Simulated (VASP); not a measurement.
A run of VASP 6.6.1:

Contents of INCAR:

```
  PREC = Accurate
  ENCUT = 520
  EDIFF = 1E-7
  ISMEAR = 0
  SIGMA = 0.15
  LREAL = False
  LASPH = True
  NELM = 80
  ALGO = Normal
  ISIF = 2
  LWAVE = False
  LCHARG = False
  GGA = PS
  NBANDS = 12
```

File KPOINTS:

```
regular mesh
0
Gamma
  18 18 18
```

The input POSCAR:

```
Sc
1.0
    0.0000000000      2.2705000000      2.2364425000
    2.2705000000      0.0000000000      2.2364425000
    2.2705000000      2.2705000000      0.0000000000
Sc
1
Direct
    0.0000000000      0.0000000000      0.0000000000
```

Potentials or basis: VASP PAW PBE potentials, release 64 (Sc_sv).

Run with:

```sh
$ cat potpaw_PBE.64/Sc_sv/POTCAR > POTCAR
$ mpirun -np 1 vasp_std > vasp.out
```

Hardware: 1 thread of Intel(R) Xeon(R) 6975P-C (Granite Rapids), with other jobs on the host.

Question: Estimate the wall time of this run.

Answer: Wall time 32 s on 1 thread of Intel(R) Xeon(R) 6975P-C (Granite Rapids), on a shared host, peak memory 0.24 GiB. Counts: scf iterations 12, k points 480.
